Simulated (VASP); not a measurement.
# EuS (Fm-3m) in VASP: notebook, part 2 of 2

VASP 6.6.1. Earlier steps stand in the parts before.

### Step 5. Single point, PBE+U, collinear spin, ferromagnetic start

Input file INCAR:

```
SYSTEM = EuS
PREC = Accurate
ENCUT = 600
EDIFF = 1E-6
ISMEAR = -1
SIGMA = 0.05
LREAL = .FALSE.
LASPH = .TRUE.
NELM = 200
ALGO = Normal
ISIF = 2
LWAVE = .FALSE.
LCHARG = .TRUE.
ISPIN = 2
MAGMOM = 4.9 0
LORBIT = 11
LMAXMIX = 6
LDAU = .TRUE.
LDAUTYPE = 2
LDAUL = 3 -1
LDAUU = 6 0
LDAUJ = 0 0
LDAUPRINT = 1
GGA = PE
LELF = .TRUE.
LVHAR = .TRUE.
NBANDS = 22
GGA_COMPAT = .FALSE.
```

Input file KPOINTS:

```
regular mesh
0
G
  10 10 10
  0 0 0
```

Input file POSCAR:

```
EuS
1.0
    4.2122350000      0.0000000000      0.0000000000
    2.1061175000      3.6479025167      0.0000000000
    2.1061175000      1.2159675056      3.4392754756
Eu S
1 1
Direct
    0.0000000000      0.0000000000      0.0000000000
    0.5000000000      0.5000000000      0.5000000000
```

Potentials or basis: VASP PAW PBE potentials, release 64 (Eu, S).

Launch:

```
$ cat potpaw_PBE.64/Eu/POTCAR potpaw_PBE.64/S/POTCAR > POTCAR
$ mpirun -np 1 vasp_std > vasp.out
```

OUTCAR:

```text
SYSTEM = EuS
   PREC = Accurate
   ENCUT = 600
   EDIFF = 1E-6
   ISMEAR = -1
   LREAL = .FALSE.
   LASPH = .TRUE.
   NELM = 200
   ISIF = 2
   ISPIN = 2
   LORBIT = 11
   GGA = PE

 ion  position               nearest neighbor table
   1  0.000  0.000  0.000-   2 2.98   2 2.98   2 2.98   2 2.98   2 2.98   2 2.98
   2  0.500  0.500  0.500-   1 2.98   1 2.98   1 2.98   1 2.98   1 2.98   1 2.98

  LATTYP: Found a face centered cubic cell.
[... 1464 lines left out ...]
  external PRESSURE =      10.8777459 kB  Pullay stress =       0.0000000 kB

 VOLUME and BASIS-vectors are now :
 -----------------------------------------------------------------------------
  energy-cutoff  :      600.00
  volume of cell :       52.85
      direct lattice vectors                 reciprocal lattice vectors
     4.212235000  0.000000000  0.000000000     0.237403659 -0.137065066 -0.096919638
     2.106117500  3.647902517  0.000000000     0.000000000  0.274130132 -0.096919638
     2.106117500  1.215967506  3.439275476     0.000000000  0.000000000  0.290758913

 POSITION                                       TOTAL-FORCE (eV/Angst)
 -----------------------------------------------------------------------------------
      0.00000      0.00000      0.00000        -0.000000      0.000000      0.000000
      4.21223      2.43194      1.71964         0.000000      0.000000      0.000000
 -----------------------------------------------------------------------------------
    total drift:                                0.000000     -0.000000      0.000000

  FREE ENERGIE OF THE ION-ELECTRON SYSTEM (eV)
  ---------------------------------------------------
  free  energy   TOTEN  =       -19.1423112145 eV

  energy  without entropy=      -19.1422640282  energy(sigma->0) =      -19.14228762

 total charge

# of ion       s       p       d       f       tot
--------------------------------------------------
    1        2.029   5.789   0.245   6.827  14.890
    2        1.317   2.451   0.000   0.000   3.768
--------------------------------------------------
tot          3.346   8.240   0.245   6.827  18.658

 magnetization (x)

# of ion       s       p       d       f       tot
--------------------------------------------------
    1       -0.016  -0.118   0.046   6.809   6.721
    2       -0.006  -0.056   0.000   0.000  -0.062
--------------------------------------------------
tot         -0.022  -0.174   0.046   6.809   6.659
```

OSZICAR:

```text
N       E                     dE             d eps       ncg     rms          rms(c)
DAV:   1     0.159135313615E+03    0.15914E+03   -0.92708E+03  5794   0.467E+03
DAV:   2     0.141770221260E+02   -0.14496E+03   -0.12697E+03  5760   0.401E+02
DAV:   3    -0.865208274082E+01   -0.22829E+02   -0.22400E+02  6082   0.118E+02
DAV:   4    -0.110071645727E+02   -0.23551E+01   -0.23417E+01  7882   0.261E+01
DAV:   5    -0.111128058635E+02   -0.10564E+00   -0.10556E+00  6928   0.717E+00    0.372E+01
DAV:   6    -0.206082912809E+02   -0.94955E+01   -0.51249E+00  6742   0.477E+01    0.207E+01
DAV:   7    -0.190403127584E+02    0.15680E+01   -0.41956E+00  6404   0.833E+01    0.114E+01
DAV:   8    -0.191136977426E+02   -0.73385E-01   -0.53455E-01  7348   0.594E+00    0.107E+01
DAV:   9    -0.191273854111E+02   -0.13688E-01   -0.41773E-02  7826   0.201E+00    0.672E+00
DAV:  10    -0.191390521266E+02   -0.11667E-01   -0.10626E-02  6968   0.124E+00    0.235E+00
DAV:  11    -0.191419654951E+02   -0.29134E-02   -0.52651E-03  6756   0.109E+00    0.118E+00
DAV:  12    -0.191420919471E+02   -0.12645E-03   -0.80106E-04  6980   0.367E-01    0.754E-01
DAV:  13    -0.191421669484E+02   -0.75001E-04   -0.99893E-05  7552   0.834E-02    0.630E-01
DAV:  14    -0.191422996265E+02   -0.13268E-03   -0.13310E-04  5978   0.843E-02    0.242E-01
DAV:  15    -0.191423093858E+02   -0.97594E-05   -0.14021E-05  7104   0.575E-02    0.814E-02
DAV:  16    -0.191423105514E+02   -0.11656E-05   -0.18405E-06  5656   0.271E-02    0.482E-02
DAV:  17    -0.191423112145E+02   -0.66308E-06   -0.81816E-07  4336   0.916E-03
   1 F= -.19142311E+02 E0= -.19142288E+02  d E =-.471863E-04  mag=     7.0000
```

stdout:

```text
POSCAR found type information on POSCAR EuS
 POSCAR found :  2 types and       2 ions
 scaLAPACK will be used
 LDA part: xc-table for (Slater+PW92), standard interpolation
 POSCAR, INCAR and KPOINTS ok, starting setup
 FFT: planning ... GRIDC
 FFT: planning ... GRID_SOFT
 FFT: planning ... GRID
 WAVECAR not read
 entering main loop
```

Run time: 97 s. Hardware: 1 thread of Intel Xeon 6975P-C (Granite Rapids), shared host; peak memory 0.32 GiB.

Results:

| Quantity | Value |
| --- | --- |
| Free energy | -19.1423 eV |
| Pressure | 1.1 GPa |
| Band gap on the k mesh | 0.42 eV (least direct gap 0.69 eV) |
| Net moment | 7.00 μB per cell |
| Site moments | Eu +6.72; S -0.06 μB |
| Valence electrons inside the program's atomic spheres | Eu 14.89; S 3.77 |

Levels at points of the mesh, in eV from the valence-band top:
Spin up:
```
           k point  band 12  band 13  band 14  band 15  band 16  band 17  band 18  band 19
(0.00, 0.00, 0.00)    -0.57     0.00     0.00     0.00     2.04     2.35     2.35     2.35
(0.50, 0.00, 0.00)    -0.60    -0.60    -0.58    -0.57     4.10     4.53     5.01     5.01
(0.50, 0.50, 0.00)    -0.62    -0.59    -0.27    -0.27     0.42     4.40     4.46     5.85
```
Spin down:
| k point | band 5 | band 6 | band 7 | band 8 | band 9 | band 10 | band 11 | band 12 |
| --- | --- | --- | --- | --- | --- | --- | --- | --- |
| (0.00, 0.00, 0.00) | -12.40 | -1.49 | -1.49 | -1.49 | 2.49 | 3.00 | 3.00 | 3.00 |
| (0.50, 0.00, 0.00) | -11.36 | -4.08 | -2.67 | -2.67 | 4.25 | 5.21 | 5.99 | 5.99 |
| (0.50, 0.50, 0.00) | -12.06 | -2.65 | -1.86 | -1.86 | 0.94 | 5.07 | 5.25 | 6.79 |

Eigenvalues of the final occupation matrices:
| site | spin | trace | eigenvalues |
| --- | --- | --- | --- |
| site 1 f | 1 | 6.83 | 0.97 0.97 0.97 0.98 0.98 0.98 0.98 |
| site 1 f | 2 | 0.01 | 0.00 0.00 0.00 0.00 0.00 0.00 0.00 |

Caveat: spin-orbit coupling is left out, which moves the levels of the heavy elements; a cell with one magnetic atom can't hold antiferromagnetic order, which such compounds often take. The state reached can hang on the start; a lower one may exist.

### Step 6. Summary

| U | gap on the mesh (eV) | pressure (GPa) | moment (μB) |
| --- | --- | --- | --- |
| Eu f U = 1.5 eV | none | -1.6 | 7.00 |
| Eu f U = 3.0 eV | none | -0.5 | 7.00 |
| Eu f U = 4.5 eV | - | 0.4 | 7.00 |
| Eu f U = 6.0 eV | 0.42 | 1.1 | 7.00 |

Alike in all rows: task single point; level PBE+U; potentials or basis VASP PAW PBE potentials, release 64 (Eu, S); spin collinear, ferromagnetic start; cell as given; k mesh 10 × 10 × 10; cutoff (eV) 600; smearing fermi-dirac 0.05 eV.

Caveats: spin-orbit coupling is left out, which moves the levels of the heavy elements; a cell with one magnetic atom can't hold antiferromagnetic order, which such compounds often take.

Absolute energies hang on the potentials; compare differences alone.

### Step 7. Against experiment

Step 3. Measured gap of EuS: 1.72 eV (optical; 300 K; powder; “Crystal-field mediated electronic transitions of EuS up to 35 GPa”, 2022, pmc:8786971). This calculation gives 0.00 eV (-1.72 eV). So large a miss can be the level of theory's own, or it may mean another phase, state or a wrong row. Spin-orbit coupling on Eu is left out. The value is that of PBE+U on a finite k mesh, which can miss the band edges, without temperature or zero-point motion. The run's magnetic order (collinear spin, ferromagnetic start) needn't be the measured crystal's.
